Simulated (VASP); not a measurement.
# La in VASP: single point with PBE

Aim: the single point of La with PBE.

Everything below comes from runs of VASP 6.6.1. Logs are shortened: lines on timing, memory, paths and dates and some standing lists are left out, and cuts for length are marked.

### 1 The cell of the first run

The cell holds a sublattice, 1 atom: a = 3.913 Å, b = 3.913 Å, c = 3.913 Å, α = 90.00°, β = 90.00°, γ = 90.00°.

### 2 Single point, PBE

INCAR reads:

```
SYSTEM = La
PREC = Accurate
ENCUT = 400
EDIFF = 1E-6
ISMEAR = 0
SIGMA = 0.1
LREAL = .FALSE.
LASPH = .TRUE.
NELM = 200
ALGO = Normal
ISIF = 2
LWAVE = .FALSE.
LCHARG = .FALSE.
GGA = PE
NBANDS = 12
GGA_COMPAT = .FALSE.
LMAXMIX = 6
```

KPOINTS reads:

```
Automatic mesh
0
G
  6 6 6
  0 0 0
```

POSCAR reads:

```
La
1.0
    3.9134560000      0.0000000000      0.0000000000
    0.0000000000      3.9134560000      0.0000000000
    0.0000000000      0.0000000000      3.9134560000
La
1
Direct
    0.5000000000      0.5000000000      0.5000000000
```

Potentials or basis: VASP PAW PBE potentials, release 64 (La).

Launch:

```
$ cat potpaw_PBE.64/La/POTCAR > POTCAR
$ mpirun -np 1 vasp_std > vasp.out
```

OUTCAR:

```text
SYSTEM = La
   PREC = Accurate
   ENCUT = 400
   EDIFF = 1E-6
   ISMEAR = 0
   LREAL = .FALSE.
   LASPH = .TRUE.
   NELM = 200
   ISIF = 2
   GGA = PE

 ion  position               nearest neighbor table
   1  0.500  0.500  0.500-

  LATTYP: Found a simple cubic cell.
 ALAT       =     3.9134560000

  Lattice vectors:

 A1 = (   3.9134560000,   0.0000000000,   0.0000000000)
 A2 = (   0.0000000000,   3.9134560000,   0.0000000000)
 A3 = (   0.0000000000,   0.0000000000,   3.9134560000)

Analysis of symmetry for initial positions (statically):
=====================================================================
 Subroutine PRICEL returns:
 Original cell was already a primitive cell.

 Routine SETGRP: Setting up the symmetry group for a
 simple cubic supercell.

 Subroutine GETGRP returns: Found 48 space group operations
 (whereof 48 operations were pure point group operations)
 out of a pool of 48 trial point group operations.

The static configuration has the point symmetry O_h .

Analysis of symmetry for dynamics (positions and initial velocities):
=====================================================================
 Subroutine PRICEL returns:
 Original cell was already a primitive cell.

 Routine SETGRP: Setting up the symmetry group for a
 simple cubic supercell.

 Subroutine GETGRP returns: Found 48 space group operations
 (whereof 48 operations were pure point group operations)
 out of a pool of 48 trial point group operations.

The dynamic configuration has the point symmetry O_h .

 Subroutine INISYM returns: Found 48 space group operations
 (whereof 48 operations are pure point group operations),
 and found     1 'primitive' translations

----------------------------------------------------------------------------------------

                                     Primitive cell

  volume of cell :      59.9351

  direct lattice vectors                    reciprocal lattice vectors
     3.913456000  0.000000000  0.000000000     0.255528617  0.000000000  0.000000000
     0.000000000  3.913456000  0.000000000     0.000000000  0.255528617  0.000000000
     0.000000000  0.000000000  3.913456000     0.000000000  0.000000000  0.255528617

  length of vectors
     3.913456000  3.913456000  3.913456000     0.255528617  0.255528617  0.255528617

  position of ions in fractional coordinates (direct lattice)
     0.500000000  0.500000000  0.500000000

  ion indices of the primitive-cell ions
[... 75 lines left out ...]
   ISIF   =      2    stress and relaxation
   ISYM   =      2    0-nonsym 1-usesym 2-fastsym
   POTIM  = 0.5000    time-step for ionic-motion
   TEBEG  =    0.0;   TEEND  =   0.0 temperature during run
   PSTRESS=    0.0 pullay stress
   NELECT =      11.0000    total number of electrons
   NUPDOWN=      -1.0000    fix difference up-down
   EMIN   =  10.00;   EMAX   =-10.00  energy-range for DOS
   EFERMI =   0.00;   METHOD = LEGACY
   ISMEAR =     0;   SIGMA  =   0.10  broadening in eV -4-tet -1-fermi 0-gaus
   EFERMI_NEDOS =   21; number of points for ismear=-14 and -15
   IALGO  =     38    algorithm
   IMIX   =      4    mixing-type and parameters
     AMIX     =   0.40;   BMIX     =  1.00
     AMIX_MAG =   1.60;   BMIX_MAG =  1.00
  volume/ion in A,a.u.               =      59.94       404.46
  Fermi-wavevector in a.u.,A,eV,Ry     =   0.930348  1.758102 11.776479  0.865547
  Thomas-Fermi vector in A             =   2.056726
   LORBIT       =      0    0 simple, 1 ext, 2 COOP (PROOUT), +10 PAW based schemes
   GGA     = PE    functional components
   LHFCALC =     F    Hartree Fock is set to
   AEXX    =    0.0000 exact exchange contribution
   IVDW    =     0    specifies the selected vdW correction
   LEPSILON=     F    determine dielectric tensor
   LRPA    =     F    only Hartree local field effects (RPA)
 non-spin polarized calculation
 Gauss-broadening in eV      SIGMA  =   0.10
  energy-cutoff  :      400.00
  volume of cell :       59.94
 maximum number of plane-waves:      1108
 NGX is ok and might be reduce to    28
   NGX = 13   NGY = 13   NGZ = 13

 number of electron      10.9999997 magnetization

 Free energy of the ion-electron system (eV)
  ---------------------------------------------------
  ext. energy  EPLUGINS =         0.00000000
  ---------------------------------------------------
  free energy    TOTEN  =        -3.85945679 eV

  energy without entropy =       -3.83823393  energy(sigma->0) =       -3.84884536

 E-fermi :   3.9654     XC(G=0):  -7.7489

 val. band max:        3.9277197859   @ k =   0.5000   0.1667   0.0000
 cond. band min:       3.9681841151   @ k =   0.5000   0.3333   0.3333
 fundamental gap:      0.0404643292
 Fermi energy:         3.9654488802

 k-point     1 :       0.0000    0.0000    0.0000
  band No.  band energies     occupation
      1     -29.7860      2.00000
      2     -13.1689      2.00000
      3     -13.1689      2.00000
      4     -13.1689      2.00000
      5       1.2222      2.00000
      6       3.4444      2.00000
      7       3.4444      2.00000
      8       4.8832      0.00000
      9       4.8832      0.00000
     10       4.8838      0.00000
     11       4.9490      0.00000
     12       4.9491      0.00000
[... 271 lines left out ...]
 k-point    20 :       0.5000    0.5000    0.5000
  band No.  band energies     occupation
      1     -29.6790      2.00000
      2     -13.5277      2.00000
      3     -13.5277      2.00000
      4     -13.5277      2.00000
      5       3.6488      1.99999
      6       3.6488      1.99999
      7       3.6488      1.99999
      8       4.7189      0.00000
      9       4.8638      0.00000
     10       4.8638      0.00000
     11       4.8638      0.00000
     12       5.0588      0.00000

------------------------ aborting loop because EDIFF is reached ----------------------------------------

  FORCE on cell =-STRESS in cart. coord.  units (eV):
  Direction    XX          YY          ZZ          XY          YZ          ZX
  --------------------------------------------------------------------------------------
  -------------------------------------------------------------------------------------
  Total       -1.8403707     -1.8403707     -1.8403707      0.0000000      0.0000000      0.0000000
  in kB      -49.1965354    -49.1965354    -49.1965354      0.0000000      0.0000000      0.0000000
  external PRESSURE =     -49.1965354 kB  Pullay stress =       0.0000000 kB

 VOLUME and BASIS-vectors are now :
 -----------------------------------------------------------------------------
  energy-cutoff  :      400.00
  volume of cell :       59.94
      direct lattice vectors                 reciprocal lattice vectors
     3.913456000  0.000000000  0.000000000     0.255528617  0.000000000  0.000000000
     0.000000000  3.913456000  0.000000000     0.000000000  0.255528617  0.000000000
     0.000000000  0.000000000  3.913456000     0.000000000  0.000000000  0.255528617

 POSITION                                       TOTAL-FORCE (eV/Angst)
 -----------------------------------------------------------------------------------
      1.95673      1.95673      1.95673         0.000000      0.000000      0.000000
 -----------------------------------------------------------------------------------
    total drift:                               -0.000000      0.000000      0.000000

  FREE ENERGIE OF THE ION-ELECTRON SYSTEM (eV)
  ---------------------------------------------------
  free  energy   TOTEN  =        -3.8594567919 eV

  energy  without entropy=       -3.8382339325  energy(sigma->0) =       -3.84884536
```

OSZICAR:

```text
N       E                     dE             d eps       ncg     rms          rms(c)
DAV:   1     0.111556091783E+03    0.11156E+03   -0.36706E+03   480   0.856E+02
DAV:   2     0.464900693440E+01   -0.10691E+03   -0.10492E+03   632   0.172E+02
DAV:   3    -0.266197679507E+01   -0.73110E+01   -0.71701E+01   536   0.727E+01
DAV:   4    -0.380375874201E+01   -0.11418E+01   -0.10637E+01   916   0.204E+01
DAV:   5    -0.384143833917E+01   -0.37680E-01   -0.37206E-01   720   0.372E+00    0.143E+00
DAV:   6    -0.384695420846E+01   -0.55159E-02   -0.58670E-02   932   0.171E+00    0.953E-01
DAV:   7    -0.385601735422E+01   -0.90631E-02   -0.46191E-02   664   0.146E+00    0.245E-01
DAV:   8    -0.385916957847E+01   -0.31522E-02   -0.11032E-02   932   0.614E-01    0.155E-01
DAV:   9    -0.385955022369E+01   -0.38065E-03   -0.11867E-03   900   0.328E-01    0.118E-01
DAV:  10    -0.385945416237E+01    0.96061E-04   -0.36862E-04   908   0.166E-01    0.289E-02
DAV:  11    -0.385945679048E+01   -0.26281E-05   -0.22665E-05   856   0.410E-02    0.713E-03
DAV:  12    -0.385945679189E+01   -0.14179E-08   -0.14494E-06   800   0.913E-03
   1 F= -.38594568E+01 E0= -.38488454E+01  d E =-.212229E-01
```

stdout:

```text
POSCAR found type information on POSCAR La
 POSCAR found :  1 types and       1 ions
 scaLAPACK will be used
 LDA part: xc-table for (Slater+PW92), standard interpolation
 POSCAR, INCAR and KPOINTS ok, starting setup
 FFT: planning ... GRIDC
 FFT: planning ... GRID_SOFT
 FFT: planning ... GRID
 WAVECAR not read
 entering main loop
```

Run time: 15 s. Hardware: 1 thread of Intel Xeon Platinum 8488C (Sapphire Rapids), shared host; peak memory 0.16 GiB.

What came out:

```
Free energy : -3.8595 eV
Pressure    : -4.9 GPa
```

Levels at points of the mesh, in eV from the Fermi level:
```
           k point  band 2  band 3  band 4  band 5  band 6  band 7  band 8  band 9
(0.00, 0.00, 0.00)  -17.13  -17.13  -17.13   -2.74   -0.52   -0.52    0.92    0.92
(0.50, 0.00, 0.00)  -17.61  -17.09  -17.09   -1.07   -0.07    0.47    0.76    0.96
(0.50, 0.50, 0.00)  -17.55  -17.55  -17.05   -1.10    0.05    0.77    0.77    0.93
(0.50, 0.50, 0.50)  -17.49  -17.49  -17.49   -0.32   -0.32   -0.32    0.75    0.90
```

Caveat: spin-orbit coupling is left out, which moves the levels of the heavy elements.
